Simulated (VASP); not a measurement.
# CdH2O2 (P-3m1) in VASP: a series of runs, part 2 of 2

VASP 6.6.1.

## (3) Single point, PBEsol

Input file INCAR:

```
SYSTEM = CdH2O2
ALGO = Normal
EDIFF = 1E-6
ENCUT = 520
GGA = PS
ISIF = 2
ISMEAR = 0
LASPH = .TRUE.
LCHARG = .FALSE.
LREAL = .FALSE.
LWAVE = .FALSE.
NBANDS = 21
NELM = 100
PREC = Accurate
SIGMA = 0.05
```

Input file KPOINTS:

```
k-points
0
G
  12 12 8
  0 0 0
```

Input file POSCAR:

```
CdH2O2
1.0
    3.4588140160      0.0000000000      0.0000000000
   -1.7294070080      2.9954208048      0.0000000000
    0.0000000000      0.0000000000      4.7964834012
Cd H O
1 2 2
Direct
    0.0000000000      0.0000000000      0.0000000000
    0.6666666667      0.3333333333      0.5509607200
    0.3333333333      0.6666666667      0.4490392800
    0.6666666667      0.3333333333      0.7593720000
    0.3333333333      0.6666666667      0.2406280000
```

Potentials or basis: VASP PAW PBE potentials, release 64 (Cd, H, O).

Launch:

```
$ cat potpaw_PBE.64/Cd/POTCAR potpaw_PBE.64/H/POTCAR potpaw_PBE.64/O/POTCAR > POTCAR
$ mpirun -np 1 vasp_std > vasp.out
```

OUTCAR:

```text
SYSTEM = CdH2O2
   EDIFF = 1E-6
   ENCUT = 520
   GGA = PS
   ISIF = 2
   ISMEAR = 0
   LASPH = .TRUE.
   LREAL = .FALSE.
   NELM = 100
   PREC = Accurate

 ion  position               nearest neighbor table
   1  0.000  0.000  0.000-   4 2.31   5 2.31   5 2.31   4 2.31   4 2.31   5 2.31
   2  0.667  0.333  0.551-   4 1.00
   3  0.333  0.667  0.449-   5 1.00
   4  0.667  0.333  0.759-   2 1.00   1 2.31   1 2.31   1 2.31
   5  0.333  0.667  0.241-   3 1.00   1 2.31   1 2.31   1 2.31

  LATTYP: Found a hexagonal cell.
 ALAT       =     3.4588140160
 C/A-ratio  =     1.3867422125

  Lattice vectors:

 A1 = (   3.4588140160,   0.0000000000,   0.0000000000)
 A2 = (  -1.7294070080,   2.9954208048,   0.0000000000)
 A3 = (   0.0000000000,   0.0000000000,   4.7964834012)

Analysis of symmetry for initial positions (statically):
=====================================================================
 Subroutine PRICEL returns:
 Original cell was already a primitive cell.

 Routine SETGRP: Setting up the symmetry group for a
 hexagonal supercell.

 Subroutine GETGRP returns: Found 12 space group operations
 (whereof 12 operations were pure point group operations)
 out of a pool of 24 trial point group operations.

The static configuration has the point symmetry D_3d.

Analysis of symmetry for dynamics (positions and initial velocities):
=====================================================================
 Subroutine PRICEL returns:
 Original cell was already a primitive cell.

 Routine SETGRP: Setting up the symmetry group for a
 hexagonal supercell.

 Subroutine GETGRP returns: Found 12 space group operations
 (whereof 12 operations were pure point group operations)
[... 124 lines left out ...]
   EFERMI_NEDOS =   21; number of points for ismear=-14 and -15
   IALGO  =     38    algorithm
   IMIX   =      4    mixing-type and parameters
     AMIX     =   0.40;   BMIX     =  1.00
     AMIX_MAG =   1.60;   BMIX_MAG =  1.00
  volume/ion in A,a.u.               =       9.94        67.07
  Fermi-wavevector in a.u.,A,eV,Ry     =   1.319157  2.492846 23.676535  1.740176
  Thomas-Fermi vector in A             =   2.449076
   LORBIT       =      0    0 simple, 1 ext, 2 COOP (PROOUT), +10 PAW based schemes
   GGA     = PS    functional components
   LHFCALC =     F    Hartree Fock is set to
   AEXX    =    0.0000 exact exchange contribution
   IVDW    =     0    specifies the selected vdW correction
   LEPSILON=     F    determine dielectric tensor
   LRPA    =     F    only Hartree local field effects (RPA)
 non-spin polarized calculation
 Gauss-broadening in eV      SIGMA  =   0.05
  energy-cutoff  :      520.00
  volume of cell :       49.69
 maximum number of plane-waves:      1357
 NGX is ok and might be reduce to    28

 number of electron      26.0000004 magnetization

 Free energy of the ion-electron system (eV)
  ---------------------------------------------------
  ext. energy  EPLUGINS =         0.00000000
  ---------------------------------------------------
  free energy    TOTEN  =       -23.44119064 eV

  energy without entropy =      -23.44119064  energy(sigma->0) =      -23.44119064

 E-fermi :   0.1839     XC(G=0): -10.2330

 val. band max:       -0.0943209791   @ k =   0.5000  -0.0000   0.0000
 cond. band min:       1.4580242109   @ k =   0.0000   0.0000   0.0000
 fundamental gap:      1.5523451901
 Fermi energy:         0.1839245328

 k-point     1 :       0.0000    0.0000    0.0000
  band No.  band energies     occupation
      1     -18.4547      2.00000
      2     -17.4597      2.00000
      3      -7.7922      2.00000
      4      -6.4955      2.00000
      5      -6.4955      2.00000
      6      -5.7247      2.00000
[... 565 lines left out ...]
     20      15.2392      0.00000
     21      16.1424      0.00000

 [... further k-points ...]

------------------------ aborting loop because EDIFF is reached ----------------------------------------

  FORCE on cell =-STRESS in cart. coord.  units (eV):
  Direction    XX          YY          ZZ          XY          YZ          ZX
  --------------------------------------------------------------------------------------
  -------------------------------------------------------------------------------------
  Total        0.3342394      0.3342394     -2.4181153      0.0000000     -0.0000000      0.0000000
  in kB       10.7760660     10.7760660    -77.9613931      0.0000000     -0.0000000      0.0000000
  external PRESSURE =     -18.8030870 kB  Pullay stress =       0.0000000 kB

 VOLUME and BASIS-vectors are now :
 -----------------------------------------------------------------------------
  energy-cutoff  :      520.00
  volume of cell :       49.69
      direct lattice vectors                 reciprocal lattice vectors
     3.458814016  0.000000000  0.000000000     0.289116441  0.166921455  0.000000000
    -1.729407008  2.995420805  0.000000000     0.000000000  0.333842911  0.000000000
     0.000000000  0.000000000  4.796483401     0.000000000  0.000000000  0.208486075

 POSITION                                       TOTAL-FORCE (eV/Angst)
 -----------------------------------------------------------------------------------
      0.00000      0.00000      0.00000         0.000000      0.000000      0.000000
      1.72941      0.99847      2.64267         0.000000      0.000000      0.808283
     -0.00000      1.99695      2.15381         0.000000      0.000000     -0.808283
      1.72941      0.99847      3.64232        -0.000000      0.000000     -0.700710
     -0.00000      1.99695      1.15417        -0.000000     -0.000000      0.700710
 -----------------------------------------------------------------------------------
    total drift:                                0.000000     -0.000000      0.000000

  FREE ENERGIE OF THE ION-ELECTRON SYSTEM (eV)
  ---------------------------------------------------
  free  energy   TOTEN  =       -23.4411906430 eV

  energy  without entropy=      -23.4411906430  energy(sigma->0) =      -23.44119064
```

OSZICAR:

```text
N       E                     dE             d eps       ncg     rms          rms(c)
DAV:   1     0.170905391315E+03    0.17091E+03   -0.14459E+04  5670   0.121E+03
DAV:   2    -0.170436415687E+02   -0.18795E+03   -0.17897E+03  6260   0.307E+02
DAV:   3    -0.263919829249E+02   -0.93483E+01   -0.93109E+01  6402   0.737E+01
DAV:   4    -0.264403106263E+02   -0.48328E-01   -0.48324E-01  5797   0.558E+00
DAV:   5    -0.264405085408E+02   -0.19791E-03   -0.19791E-03  6332   0.327E-01    0.125E+01
DAV:   6    -0.234193630744E+02    0.30211E+01   -0.81226E+00  6748   0.410E+01    0.889E+00
DAV:   7    -0.234788890210E+02   -0.59526E-01   -0.13656E+00  5672   0.952E+00    0.514E+00
DAV:   8    -0.234562080842E+02    0.22681E-01   -0.24126E-01  5977   0.373E+00    0.994E-01
DAV:   9    -0.234407751677E+02    0.15433E-01   -0.55417E-02  6109   0.201E+00    0.182E-01
DAV:  10    -0.234411097715E+02   -0.33460E-03   -0.80731E-03  5877   0.862E-01    0.107E-01
DAV:  11    -0.234411638870E+02   -0.54116E-04   -0.36511E-04  5802   0.249E-01    0.546E-02
DAV:  12    -0.234411849053E+02   -0.21018E-04   -0.13891E-04  5642   0.907E-02    0.250E-02
DAV:  13    -0.234411897345E+02   -0.48292E-05   -0.89809E-06  5852   0.271E-02    0.665E-03
DAV:  14    -0.234411906430E+02   -0.90850E-06   -0.13980E-06  4679   0.813E-03
   1 F= -.23441191E+02 E0= -.23441191E+02  d E =-.271526E-17
```

Run time: 56 s. Hardware: 1 thread of Intel Xeon 6975P-C (Granite Rapids), shared host; peak memory 0.26 GiB.

Results:

```yaml
Free_energy: -23.4412 eV
Pressure: -1.9 GPa
Largest_force: 0.808 eV/Å
Band_gap_on_the_k_mesh: 1.55 eV (least direct gap 1.83 eV)
```

Forces in eV/Å, atoms in the order of the input:
```
Cd   0.000  0.000  0.000
H    0.000  0.000  0.808
H    0.000  0.000 -0.808
O    0.000  0.000 -0.701
O    0.000  0.000  0.701
```

Stress tensor (GPa, compression positive):
```
 1.08  0.00  0.00
 0.00  1.08  0.00
 0.00  0.00 -7.80
```

Caveat: the stress differs along the axes, from -8 to 1 GPa; the PAW data sets were made with another functional, which shifts forces and pressure a little. A k mesh can miss the band edges.

## (4) Single point, PBEsol

Input file INCAR:

```
PREC = Accurate
ENCUT = 520
EDIFF = 1E-7
ISMEAR = 0
SIGMA = 0.05
LREAL = F
LASPH = T
NELM = 100
ALGO = Normal
ISIF = 2
LWAVE = F
LCHARG = F
GGA = PS
NBANDS = 21
```

Input file KPOINTS:

```
regular mesh
0
Gamma
  12 12 8
```

Changes to POSCAR since step 3:

```diff
@@ -2,5 +2,5 @@
 1.0
-    3.4588140160      0.0000000000      0.0000000000
-   -1.7294070080      2.9954208048      0.0000000000
-    0.0000000000      0.0000000000      4.7964834012
+    3.7869855461      0.0000000000      0.0000000000
+   -1.8934927730      3.2796256867      0.0000000000
+    0.0000000000      0.0000000000      4.0011982590
 Cd H O
```

Launch:

```
$ cat potpaw_PBE.64/Cd/POTCAR potpaw_PBE.64/H/POTCAR potpaw_PBE.64/O/POTCAR > POTCAR
$ mpirun -np 1 vasp_std > vasp.out
```

Run time: 52 s. Hardware: 1 thread of Intel Xeon 6975P-C (Granite Rapids), shared host; peak memory 0.25 GiB.

The run converged. Its results:

```yaml
Free_energy: -21.7383 eV
Pressure: 15.7 GPa
Largest_force: 12.147 eV/Å
Band_gap_on_the_k_mesh: 1.38 eV (least direct gap 2.16 eV)
```

Forces in eV/Å, atoms in the order of the input:
```
Cd    0.000   0.000   0.000
H     0.000   0.000 -12.088
H     0.000   0.000  12.088
O     0.000   0.000  12.147
O     0.000   0.000 -12.147
```

Stress tensor (GPa, compression positive):
```
-9.86  0.00  0.00
 0.00 -9.86  0.00
 0.00  0.00 66.95
```

Levels at points of the mesh, in eV from the valence-band top:
```tsv
k point	band 10	band 11	band 12	band 13	band 14	band 15	band 16	band 17
(0.00, 0.00, 0.00)	-1.05	-1.05	-0.78	-0.78	1.38	6.65	11.08	11.08
(0.50, 0.00, 0.00)	-3.27	-2.57	-1.87	0.00	5.24	6.77	9.41	11.02
(0.00, 0.00, 0.50)	-1.44	-1.44	-0.30	-0.30	3.78	4.39	11.28	11.28
(0.50, 0.00, 0.50)	-2.13	-2.05	-1.78	-0.75	5.57	6.15	9.53	9.69
```

Caveat: the stress differs along the axes, from -10 to 67 GPa; the PAW data sets were made with another functional, which shifts forces and pressure a little. A k mesh can miss the band edges.

## (5) The runs side by side

| cell | gap on the mesh (eV) | pressure (GPa) | largest force (eV/Å) |
| --- | --- | --- | --- |
| a = 3.564, b = 3.564, c = 4.518 Å, angles 90.0, 90.0, 120.0°, 5 atoms | 1.62 | 2.3 | 2.14 |
| a = 3.459, b = 3.459, c = 4.796 Å, angles 90.0, 90.0, 120.0°, 5 atoms | 1.55 | -1.9 | 0.81 |
| a = 3.787, b = 3.787, c = 4.001 Å, angles 90.0, 90.0, 120.0°, 5 atoms | 1.38 | 15.7 | 12.15 |

Alike in all rows: task single point; level PBEsol; potentials or basis VASP PAW PBE potentials, release 64 (Cd, H, O); no spin polarisation; k mesh 12 × 12 × 8; cutoff (eV) 520; smearing gaussian 0.05 eV.

Caveats: the PAW data sets were made with another functional, which shifts forces and pressure a little; the stress differs along the axes, from -3 to 12 GPa (at least some runs); the stress differs along the axes, from -8 to 1 GPa (at least some runs); the stress differs along the axes, from -10 to 67 GPa (at least some runs).

Absolute energies hang on the potentials; compare differences alone.
